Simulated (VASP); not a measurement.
Input of a VASP 6.6.1 run:

Contents of INCAR:

```
SYSTEM = PbS
  ALGO = Normal
  EDIFF = 1E-6
  ENCUT = 520
  GGA = PS
  ISIF = 2
  ISMEAR = -1
  LASPH = .TRUE.
  LCHARG = .FALSE.
  LREAL = .FALSE.
  LWAVE = .FALSE.
  NBANDS = 28
  NELM = 80
  PREC = Accurate
  SIGMA = 0.01
```

Contents of KPOINTS:

```
k-points
0
G
  7 7 3
  0 0 0
```

Contents of POSCAR:

```
PbS
1.0
    3.0287150000     -2.9870000000      0.0000000000
    3.0287150000      2.9870000000      0.0000000000
   -1.1124515000      0.0000000000     11.7092900000
Pb S
2 2
Direct
    0.7756000000      0.7756000000      0.6363800000
    0.2244000000      0.2244000000      0.3636200000
    0.2684000000      0.2684000000      0.5986000000
    0.7316000000      0.7316000000      0.4014000000
```

Potentials or basis: VASP PAW PBE potentials, release 64 (Pb_d, S).

The run is started by

```sh
$ cat potpaw_PBE.64/Pb_d/POTCAR potpaw_PBE.64/S/POTCAR > POTCAR
$ mpirun -np 1 vasp_std > vasp.out
```

Task: Estimate the largest force.

Result: 0.940 eV/Å.

Task: What does it give for the band gap on the k mesh?

Result: 1.55 eV.

Forces in eV/Å, atoms in the order of the input:
```
Pb   0.000  0.000 -0.940
Pb   0.000  0.000  0.940
S   -0.006  0.000 -0.176
S    0.006  0.000  0.176
```

Caveat: the cell differs from its parent crystal (equal xx and yy strain of +3 %); there is no dipole correction, which matters where the two faces differ; the PAW data sets were made with another functional, which shifts forces and pressure a little; spin-orbit coupling is left out, which moves the levels of the heavy elements.

Run time: the PBEsol single point behind this (4 atoms in its input) took 1.9 min on one MPI rank of AMD EPYC 9R45 (Zen 5). The host was shared with other jobs, which can slow a run.
